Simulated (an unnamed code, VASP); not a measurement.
# Two plane-wave programs on TlCl

POSCAR

```
TlCl
1.0
    3.8241930000      0.0000000000      0.0000000000
    0.0000000000      3.8241930000      0.0000000000
    0.0000000000      0.0000000000      3.8241930000
Tl Cl
1 1
Direct
    0.0000000000      0.0000000000      0.0000000000
    0.5000000000      0.5000000000      0.5000000000
```

File INCAR.step1:

```
PREC = Accurate
ENCUT = 550
ISMEAR = -1
SIGMA = 0.1
LREAL = False
LASPH = True
NELM = 120
NBANDS = 17
GGA = PE
ALGO = Normal
EDIFF = 1E-5
LWAVE = True
LCHARG = False
GGA_COMPAT = False
```

Contents of INCAR.step2:

```
PREC = Accurate
ENCUT = 550
EDIFF = 1E-6
ISMEAR = -1
SIGMA = 0.1
LREAL = False
LASPH = True
NELM = 120
ALGO = Normal
ISIF = 2
LWAVE = False
LCHARG = False
METAGGA = R2SCAN
LMIXTAU = True
NBANDS = 17
ISTART = 1
GGA_COMPAT = False
```

The input KPOINTS:

```
regular mesh
0
Gamma
  7 7 7
```

Input for the unnamed code:

```yaml
crystal:
  lattice:
    - [3.824193, 0.0, 0.0]
    - [0.0, 3.824193, 0.0]
    - [0.0, 0.0, 3.824193]
  atoms:
    - { symbol: Tl, position: [0.0, 0.0, 0.0] }
    - { symbol: Cl, position: [0.5, 0.5, 0.5] }
  symmetry: { tolerance: 0.0003 }
kpoints:
  mp_grid: { grid: [7, 7, 7], shift: [0, 0, 0] }
  band_path:
    path:
      - [0.0, 0.0, 0.0]
      - [0.0, 0.5, 0.0]
      - [0.5, 0.5, 0.0]
      - [0.0, 0.0, 0.0]
      - [0.5, 0.5, 0.5]
      - [0.0, 0.5, 0.0]
      - [0.5, 0.5, 0.5]
      - [0.5, 0.5, 0.0]
    npoints: 8
magnetization:
  spin_polarized: false
scf:
  occupations: { method: fermi_dirac }
  lower_state_search: "off"
  max_iter: 200
hamiltonian:
  pseudopotentials: { kind: paw }
  xc: r2scan
basis:
  ecutwfc: 500
  fft_grid_basis: typed
output:
  forces: true
  stress: true
  eigenvalues: true
  bader: true
  populations: true
  elf: true
  write_potential: true
  volumetric_format: npy
  dos:
    e_range: [-12, 8]
    de: 0.05
    projected: { site_lists: { Cl: [Cl], Tl: [Tl] } }
checkpoint:
  read: saved_state
```

Alike in both runs: task single point; functional r2SCAN; k mesh 7 × 7 × 7; no spin polarisation.

```csv
,VASP,unnamed code
version,VASP 6.6.1,unnamed code
potentials or method,"VASP PAW PBE potentials, release 64 (Tl_d, Cl)",PAW plane waves
plane-wave cutoff (eV),550,500
occupations,"fermi-dirac, width 0.1 eV",fermi-dirac
valence electrons in the cell,20,20
```

|  | VASP | unnamed code | unnamed code less VASP |
| --- | --- | --- | --- |
| pressure (GPa) | 0.3 | 0.3 | +0.06 |

VASP's potentials were made for PBE, not for r2SCAN.

Spin-orbit coupling is off throughout.
